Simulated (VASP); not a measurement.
# BeH2 (Fm-3m) in VASP: a series of runs

The runs below take BeH2 through single point, with PBE.

All numbers are computed with VASP 6.6.1; they aren't measurements. Logs are shortened: lines on timing, memory, paths and dates and some standing lists are left out, and cuts for length are marked.

## 1. The cell of the first run

It takes space group Fm-3m (No. 225, cubic). The conventional cell has a = 3.952 Å, b = 3.952 Å, c = 3.952 Å, α = 90.00°, β = 90.00°, γ = 90.00°. Be (site symmetry m-3m) has 8 H at 1.71 Å within 2.3 Å. H (site symmetry -43m) has 4 Be at 1.71 Å and 6 H at 1.98 Å within 2.3 Å.

## 2. Single point, PBE

Input file INCAR:

```
SYSTEM = BeH2
ALGO = Normal
EDIFF = 1E-6
ENCUT = 600
GGA = PE
GGA_COMPAT = .False.
ISIF = 2
ISMEAR = 0
LASPH = .True.
LCHARG = .False.
LREAL = .False.
LWAVE = .False.
NBANDS = 9
NELM = 120
PREC = Accurate
SIGMA = 0.05
```

Input file KPOINTS:

```
k-points
0
Gamma
  8 8 8
  0 0 0
```

Input file POSCAR:

```
BeH2
1.0
    0.0000000000      1.9760520611      1.9760520611
    1.9760520611      0.0000000000      1.9760520611
    1.9760520611      1.9760520611      0.0000000000
Be H
1 2
Direct
    0.0000000000      0.0000000000      0.0000000000
    0.2500000000      0.2500000000      0.2500000000
    0.7500000000      0.7500000000      0.7500000000
```

Potentials or basis: VASP PAW PBE potentials, release 64 (Be, H).

Command:

```
$ cat potpaw_PBE.64/Be/POTCAR potpaw_PBE.64/H/POTCAR > POTCAR
$ mpirun -np 1 vasp_std > vasp.out
```

OUTCAR:

```text
SYSTEM = BeH2
   EDIFF = 1E-6
   ENCUT = 600
   GGA = PE
   ISIF = 2
   ISMEAR = 0
   LASPH = .True.
   LREAL = .False.
   NELM = 120
   PREC = Accurate

 ion  position               nearest neighbor table
   1  0.000  0.000  0.000-
   2  0.250  0.250  0.250-
   3  0.750  0.750  0.750-

  LATTYP: Found a face centered cubic cell.
 ALAT       =     3.9521041222

  Lattice vectors:

 A1 = (   0.0000000000,   1.9760520611,   1.9760520611)
 A2 = (   1.9760520611,   0.0000000000,   1.9760520611)
 A3 = (   1.9760520611,   1.9760520611,   0.0000000000)

Analysis of symmetry for initial positions (statically):
=====================================================================
 Subroutine PRICEL returns:
 Original cell was already a primitive cell.

 Routine SETGRP: Setting up the symmetry group for a
 face centered cubic supercell.

 Subroutine GETGRP returns: Found 48 space group operations
 (whereof 48 operations were pure point group operations)
 out of a pool of 48 trial point group operations.

The static configuration has the point symmetry O_h .

Analysis of symmetry for dynamics (positions and initial velocities):
=====================================================================
 Subroutine PRICEL returns:
 Original cell was already a primitive cell.

 Routine SETGRP: Setting up the symmetry group for a
 face centered cubic supercell.

 Subroutine GETGRP returns: Found 48 space group operations
 (whereof 48 operations were pure point group operations)
 out of a pool of 48 trial point group operations.

The dynamic configuration has the point symmetry O_h .

 Subroutine INISYM returns: Found 48 space group operations
 (whereof 48 operations are pure point group operations),
 and found     1 'primitive' translations

----------------------------------------------------------------------------------------

                                     Primitive cell

  volume of cell :      15.4321

  direct lattice vectors                    reciprocal lattice vectors
     0.000000000  1.976052061  1.976052061    -0.253029771  0.253029771  0.253029771
     1.976052061  0.000000000  1.976052061     0.253029771 -0.253029771  0.253029771
     1.976052061  1.976052061  0.000000000     0.253029771  0.253029771 -0.253029771

  length of vectors
     2.794559625  2.794559625  2.794559625     0.438260419  0.438260419  0.438260419

  position of ions in fractional coordinates (direct lattice)
     0.000000000  0.000000000  0.000000000
     0.250000000  0.250000000  0.250000000
     0.750000000  0.750000000  0.750000000

  ion indices of the primitive-cell ions
   primitive index   ion index
                 1           1
                 2           2
                 3           3

----------------------------------------------------------------------------------------

 KPOINTS: k-points

Automatic generation of k-mesh.
 Grid dimensions read from file:
 generate k-points for:    8    8    8

 Generating k-lattice:

  Cartesian coordinates                     Fractional coordinates (reciprocal lattice)
    -0.031628721  0.031628721  0.031628721     0.125000000  0.000000000  0.000000000
     0.031628721 -0.031628721  0.031628721     0.000000000  0.125000000  0.000000000
     0.031628721  0.031628721 -0.031628721     0.000000000  0.000000000  0.125000000

  Length of vectors
     0.054782552  0.054782552  0.054782552

  Shift w.r.t. Gamma in fractional coordinates (k-lattice)
     0.000000000  0.000000000  0.000000000

 Subroutine IBZKPT returns following result:
 ===========================================

 Found     29 irreducible k-points:

 Following reciprocal coordinates:
            Coordinates               Weight
  0.000000  0.000000  0.000000      1.000000
  0.125000  0.000000  0.000000      8.000000
  0.250000  0.000000  0.000000      8.000000
  0.375000  0.000000  0.000000      8.000000
  0.500000  0.000000  0.000000      4.000000
  0.125000  0.125000  0.000000      6.000000
[... 16 lines left out ...]
  0.500000  0.250000  0.125000     48.000000
 -0.375000  0.250000  0.125000     24.000000
 [... further k-points ...]
   k-points           NKPTS =     29   k-points in BZ     NKDIM =     29   number of bands    NBANDS=      9
   number of dos      NEDOS =    301   number of ions     NIONS =      3
   total plane-waves  NPLWV =  13824
   dimension x,y,z NGX =    24 NGY =   24 NGZ =   24
   dimension x,y,z NGXF=    48 NGYF=   48 NGZF=   48
   ions per type =               1   2
   NGX,Y,Z   is equivalent  to a cutoff of  14.28, 14.28, 14.28 a.u.
   NGXF,Y,Z  is equivalent  to a cutoff of  28.55, 28.55, 28.55 a.u.
 SYSTEM =  BeH2
   PREC   = accura    normal or accurate (medium, high low for compatibility)
   ISTART =      0    job   : 0-new  1-cont  2-samecut
   ICHARG =      2    charge: 1-file 2-atom 10-const
   ISPIN  =      1    spin polarized calculation?
   LNONCOLLINEAR =      F non collinear calculations
   LSORBIT =      F    spin-orbit coupling
   LASPH  =      T    aspherical Exc in radial PAW
   ENCUT  =  600.0 eV  44.10 Ry    6.64 a.u.   5.58  5.58  5.58*2*pi/ulx,y,z
   NELM   =    120;   NELMIN=  2; NELMDL= -5     # of ELM steps
   EDIFF  = 0.1E-05   stopping-criterion for ELM
   LREAL  =      F    real-space projection
   EDIFFG = 0.1E-04   stopping-criterion for IOM
   NSW    =      0    number of steps for IOM
   IBRION =     -1    ionic relax: 0-MD 1-quasi-New 2-CG
   NFREE  =      0    steps in history (QN), initial steepest desc. (CG)
   ISIF   =      2    stress and relaxation
   ISYM   =      2    0-nonsym 1-usesym 2-fastsym
   POTIM  = 0.5000    time-step for ionic-motion
   TEBEG  =    0.0;   TEEND  =   0.0 temperature during run
   PSTRESS=    0.0 pullay stress
   NELECT =       4.0000    total number of electrons
   NUPDOWN=      -1.0000    fix difference up-down
   EMIN   =  10.00;   EMAX   =-10.00  energy-range for DOS
   EFERMI =   0.00;   METHOD = LEGACY
   ISMEAR =     0;   SIGMA  =   0.05  broadening in eV -4-tet -1-fermi 0-gaus
   EFERMI_NEDOS =   21; number of points for ismear=-14 and -15
   IALGO  =     38    algorithm
   IMIX   =      4    mixing-type and parameters
     AMIX     =   0.40;   BMIX     =  1.00
     AMIX_MAG =   1.60;   BMIX_MAG =  1.00
  volume/ion in A,a.u.               =       5.14        34.71
  Fermi-wavevector in a.u.,A,eV,Ry     =   1.043806  1.972507 14.823968  1.089531
  Thomas-Fermi vector in A             =   2.178531
   LORBIT       =      0    0 simple, 1 ext, 2 COOP (PROOUT), +10 PAW based schemes
   GGA     = PE    functional components
   LHFCALC =     F    Hartree Fock is set to
   AEXX    =    0.0000 exact exchange contribution
   IVDW    =     0    specifies the selected vdW correction
   LEPSILON=     F    determine dielectric tensor
   LRPA    =     F    only Hartree local field effects (RPA)
 non-spin polarized calculation
 Gauss-broadening in eV      SIGMA  =   0.05
  energy-cutoff  :      600.00
  volume of cell :       15.43
 maximum number of plane-waves:       534
 NGX is ok and might be reduce to    24
   NGX = 11   NGY = 11   NGZ = 11

 number of electron       3.9999999 magnetization

 Free energy of the ion-electron system (eV)
  ---------------------------------------------------
  ext. energy  EPLUGINS =         0.00000000
  ---------------------------------------------------
  free energy    TOTEN  =        -9.18053003 eV

  energy without entropy =       -9.18053002  energy(sigma->0) =       -9.18053003

 E-fermi :   5.4245     XC(G=0): -10.1617

 val. band max:        5.2471641660   @ k =   0.5000   0.3750   0.0000
 cond. band min:       5.6018631168   @ k =   0.2500   0.1250   0.0000
 fundamental gap:      0.3546989508
 Fermi energy:         5.4245438313

 k-point     1 :       0.0000    0.0000    0.0000
  band No.  band energies     occupation
      1      -8.6560      2.00000
      2       9.1323      0.00000
      3      14.7330      0.00000
      4      14.7330      0.00000
      5      14.7330      0.00000
      6      20.2815      0.00000
      7      20.2815      0.00000
      8      20.2815      0.00000
      9      25.0520      0.00000

 k-point     2 :       0.1250    0.0000    0.0000
  band No.  band energies     occupation
      1      -8.2866      2.00000
      2       7.8632      0.00000
      3      13.3602      0.00000
      4      14.1850      0.00000
      5      14.1850      0.00000
      6      21.1821      0.00000
      7      21.1821      0.00000
      8      22.3763      0.00000
      9      24.2116      0.00000

 k-point     3 :       0.2500    0.0000    0.0000
  band No.  band energies     occupation
      1      -7.1789      2.00000
      2       4.3777      2.00000
      3      13.3220      0.00000
      4      13.3220      0.00000
      5      13.3362      0.00000
      6      19.8757      0.00000
      7      21.3804      0.00000
      8      21.3804      0.00000
      9      26.8377      0.00000

 k-point     4 :       0.3750    0.0000    0.0000
  band No.  band energies     occupation
      1      -5.3449      2.00000
      2       0.6249      2.00000
      3      12.7623      0.00000
      4      12.7623      0.00000
      5      14.4066      0.00000
      6      17.6620      0.00000
      7      20.1151      0.00000
      8      20.1151      0.00000
      9      27.9114      0.00000

 k-point     5 :       0.5000    0.0000    0.0000
  band No.  band energies     occupation
      1      -3.2539      2.00000
      2      -2.1495      2.00000
      3      12.5833      0.00000
      4      12.5833      0.00000
      5      15.8889      0.00000
      6      15.8897      0.00000
      7      19.5644      0.00000
      8      19.5644      0.00000
      9      27.6358      0.00000

 k-point     6 :       0.1250    0.1250    0.0000
  band No.  band energies     occupation
      1      -8.1661      2.00000
      2       7.9351      0.00000
      3      12.9141      0.00000
      4      12.9141      0.00000
      5      14.2080      0.00000
      6      20.9419      0.00000
      7      22.6393      0.00000
      8      22.7450      0.00000
      9      22.7450      0.00000
[... 169 lines left out ...]
 k-point    21 :       0.5000    0.5000    0.0000
  band No.  band energies     occupation
      1      -3.1575      2.00000
      2       4.0091      2.00000
      3       4.3428      2.00000
      4       8.3962      0.00000
      5       8.3962      0.00000
      6      15.9328      0.00000
      7      25.0892      0.00000
      8      33.6486      0.00000
      9      33.6486      0.00000

 k-point    22 :       0.3750    0.2500    0.1250
  band No.  band energies     occupation
      1      -6.2348      2.00000
      2       3.8144      2.00000
      3       9.3300      0.00000
      4      11.8233      0.00000
      5      13.3109      0.00000
      6      17.4052      0.00000
      7      23.2259      0.00000
      8      25.0214      0.00000
      9      27.7680      0.00000

 k-point    23 :       0.5000    0.2500    0.1250
  band No.  band energies     occupation
      1      -4.4571      2.00000
      2       0.9730      2.00000
      3       8.4172      0.00000
      4      10.0003      0.00000
      5      14.5612      0.00000
      6      17.0445      0.00000
      7      22.5943      0.00000
      8      25.4051      0.00000
      9      28.0584      0.00000

 k-point    24 :      -0.3750    0.2500    0.1250
  band No.  band energies     occupation
      1      -2.3488      2.00000
      2      -1.6221      2.00000
      3       8.7354      0.00000
      4       8.8179      0.00000
      5      15.0480      0.00000
      6      16.9890      0.00000
      7      23.1017      0.00000
      8      23.9653      0.00000
      9      28.9402      0.00000

 [... further k-points ...]
[... 5 lines left out ...]
  --------------------------------------------------------------------------------------
  -------------------------------------------------------------------------------------
  Total       -0.0008008     -0.0008008     -0.0008008     -0.0000000      0.0000000      0.0000000
  in kB       -0.0831359     -0.0831359     -0.0831359     -0.0000000      0.0000000      0.0000000
  external PRESSURE =      -0.0831359 kB  Pullay stress =       0.0000000 kB

 VOLUME and BASIS-vectors are now :
 -----------------------------------------------------------------------------
  energy-cutoff  :      600.00
  volume of cell :       15.43
      direct lattice vectors                 reciprocal lattice vectors
     0.000000000  1.976052061  1.976052061    -0.253029771  0.253029771  0.253029771
     1.976052061  0.000000000  1.976052061     0.253029771 -0.253029771  0.253029771
     1.976052061  1.976052061  0.000000000     0.253029771  0.253029771 -0.253029771

 POSITION                                       TOTAL-FORCE (eV/Angst)
 -----------------------------------------------------------------------------------
      0.00000      0.00000      0.00000        -0.000000      0.000000      0.000000
      0.98803      0.98803      0.98803         0.000000     -0.000000     -0.000000
      2.96408      2.96408      2.96408        -0.000000     -0.000000      0.000000
 -----------------------------------------------------------------------------------
    total drift:                                0.000000      0.000000      0.000000

  FREE ENERGIE OF THE ION-ELECTRON SYSTEM (eV)
  ---------------------------------------------------
  free  energy   TOTEN  =        -9.1805300327 eV

  energy  without entropy=       -9.1805300236  energy(sigma->0) =       -9.18053003
```

It took 8.1 s on 1 thread of Intel Xeon Platinum 8488C (Sapphire Rapids), shared host; peak memory 0.13 GiB.

What came out:

```yaml
Free_energy: -9.1805 eV
Pressure: 0.0 GPa
Band_gap_on_the_k_mesh: zero (band 2 reaches 9.13 eV, above the bottom of band 3 at 4.34 eV)
```

## 3. Single point, PBE

This run uses another cell than the first one, of 5.72 Å³/atom, 1.113 times its volume.

Input file INCAR:

```
SYSTEM = BeH2
PREC     = Accurate       ! precision mode
ENCUT    = 600            ! plane-wave cutoff, eV
EDIFF    = 1E-6           ! SCF threshold, eV
ISMEAR   = 0              ! smearing method
SIGMA    = 0.05           ! smearing width, eV
LREAL    = .FALSE.        ! projectors in reciprocal space
LASPH    = .TRUE.         ! aspherical terms in the spheres
NELM     = 120            ! most SCF steps
ALGO     = Normal         ! electronic algorithm
ISIF     = 2              ! what is computed and relaxed
LWAVE    = .FALSE.        ! write WAVECAR
LCHARG   = .FALSE.        ! write CHGCAR
GGA      = PE             ! functional
NBANDS   = 9              ! bands
GGA_COMPAT= .FALSE.
```

Input file KPOINTS:

```
Automatic mesh
0
G
  8 8 8
  0 0 0
```

Input file POSCAR:

```
BeH2
1.0
    0.0000000000      2.0476041567      2.0476041567
    2.0476041567      0.0000000000      2.0476041567
    2.0476041567      2.0476041567      0.0000000000
Be H
1 2
Direct
    0.0000000000      0.0000000000      0.0000000000
    0.2500000000      0.2500000000      0.2500000000
    0.7500000000      0.7500000000      0.7500000000
```

Potentials or basis: VASP PAW PBE potentials, release 64 (Be, H).

Command:

```
$ cat potpaw_PBE.64/Be/POTCAR potpaw_PBE.64/H/POTCAR > POTCAR
$ mpirun -np 1 vasp_std > vasp.out
```

It took 5.6 s on 1 thread of Intel Xeon Platinum 8488C (Sapphire Rapids), shared host; peak memory 0.13 GiB.

The run converged. Its results:

| Item | Value |
| --- | --- |
| Free energy | -9.1312 eV |
| Pressure | -8.4 GPa |
| Band gap on the k mesh | zero (band 2 reaches 7.81 eV, above the bottom of band 3 at 3.54 eV) |

Levels at points of the mesh, in eV from the Fermi level:
```tsv
k point	band 1	band 2	band 3	band 4	band 5	band 6	band 7
(0.00, 0.00, 0.00)	-13.17	3.19	8.56	8.56	8.56	14.03	14.03
(0.50, 0.00, 0.00)	-8.04	-7.18	6.61	6.61	9.25	9.75	13.41
(0.50, 0.50, 0.00)	-8.01	-1.44	-1.09	2.82	2.82	9.69	17.91
```

## 4. Single point, PBE

This run uses another cell than the first one, of 5.18 Å³/atom, 1.007 times its volume.

Input file INCAR:

```
SYSTEM = BeH2
  PREC = Accurate
  ENCUT = 600
  EDIFF = 1E-6
  ISMEAR = 0
  SIGMA = 0.05
  LREAL = .False.
  LASPH = .True.
  NELM = 120
  ALGO = Normal
  ISIF = 2
  LWAVE = .False.
  LCHARG = .True.
  GGA = PE
  LELF = .True.
  LVHAR = .True.
  NBANDS = 9
  GGA_COMPAT = .False.
```

Input file KPOINTS:

```
Automatic mesh
0
Gamma
  8 8 8
  0 0 0
```

Input file POSCAR:

```
BeH2
1.0
    0.0000000000      1.9808470287      1.9808470287
    1.9808470287      0.0000000000      1.9808470287
    1.9808470287      1.9808470287      0.0000000000
Be H
1 2
Direct
    0.0000000000      0.0000000000      0.0000000000
    0.2500000000      0.2500000000      0.2500000000
    0.7500000000      0.7500000000      0.7500000000
```

Command:

```
$ cat potpaw_PBE.64/Be/POTCAR potpaw_PBE.64/H/POTCAR > POTCAR
$ mpirun -np 1 vasp_std > vasp.out
```

Run time: 5.3 s. Hardware: 1 thread of Intel Xeon Platinum 8488C (Sapphire Rapids), shared host; peak memory 0.13 GiB.

Results (log left out):

- Free energy: -9.1803 eV
- Pressure: -0.7 GPa
- Band gap on the k mesh: zero (band 2 reaches 9.04 eV, above the bottom of band 3 at 4.29 eV)

Levels at points of the mesh, in eV from the Fermi level:
| k point | band 1 | band 2 | band 3 | band 4 | band 5 | band 6 |
| --- | --- | --- | --- | --- | --- | --- |
| (0.00, 0.00, 0.00) | -14.01 | 3.68 | 9.26 | 9.26 | 9.26 | 14.81 |
| (0.50, 0.00, 0.00) | -8.63 | -7.54 | 7.13 | 7.13 | 10.39 | 10.42 |
| (0.50, 0.50, 0.00) | -8.54 | -1.41 | -1.07 | 2.97 | 2.97 | 10.46 |

## 5. Single point, PBE

This run uses another cell than the first one, of 6.54 Å³/atom, 1.272 times its volume.

Input file INCAR:

```
SYSTEM = BeH2
  ALGO = Normal
  EDIFF = 1E-6
  ENCUT = 600
  GGA = PE
  GGA_COMPAT = .False.
  ISIF = 2
  ISMEAR = 0
  LASPH = .True.
  LCHARG = .False.
  LREAL = .False.
  LWAVE = .False.
  NBANDS = 9
  NELM = 120
  PREC = Accurate
  SIGMA = 0.05
```

Input file KPOINTS:

```
k-points
0
Gamma
  8 8 8
  0 0 0
```

Input file POSCAR:

```
BeH2
1.0
    0.0000000000      2.1408147982      2.1408147982
    2.1408147982      0.0000000000      2.1408147982
    2.1408147982      2.1408147982      0.0000000000
Be H
1 2
Direct
    0.0000000000      0.0000000000      0.0000000000
    0.2500000000      0.2500000000      0.2500000000
    0.7500000000      0.7500000000      0.7500000000
```

Command:

```
$ cat potpaw_PBE.64/Be/POTCAR potpaw_PBE.64/H/POTCAR > POTCAR
$ mpirun -np 1 vasp_std > vasp.out
```

Run time: 6.4 s. Hardware: 1 thread of Intel Xeon Platinum 8488C (Sapphire Rapids), shared host; peak memory 0.13 GiB.

It converged, with:

```yaml
Free_energy: -8.9493 eV
Pressure: -15.0 GPa
Band_gap_on_the_k_mesh: zero (band 2 reaches 6.32 eV, above the bottom of band 3 at 2.60 eV)
```

Levels at points of the mesh, in eV from the Fermi level:
| k point | band 1 | band 2 | band 3 | band 4 | band 5 |
| --- | --- | --- | --- | --- | --- |
| (0.00, 0.00, 0.00) | -11.98 | 2.74 | 7.81 | 7.81 | 7.81 |
| (0.50, 0.00, 0.00) | -7.18 | -6.58 | 6.10 | 6.10 | 7.99 |
| (0.50, 0.50, 0.00) | -7.21 | -1.33 | -0.98 | 2.76 | 2.76 |

## 6. Overview

| cell | gap on the mesh (eV) | pressure (GPa) |
| --- | --- | --- |
| a = 2.795 Å, angles 60.0°, 3 atoms | none | 0.0 |
| a = 2.896 Å, angles 60.0°, 3 atoms | none | -8.4 |
| a = 2.801 Å, angles 60.0°, 3 atoms | none | -0.7 |
| a = 3.028 Å, angles 60.0°, 3 atoms | none | -15.0 |

Alike in all rows: task single point; level PBE; potentials or basis VASP PAW PBE potentials, release 64 (Be, H); no spin polarisation; k mesh 8 × 8 × 8; cutoff (eV) 600; smearing gaussian 0.05 eV.

Total energies depend on the potentials used, so only differences within one code and one set of settings carry meaning.
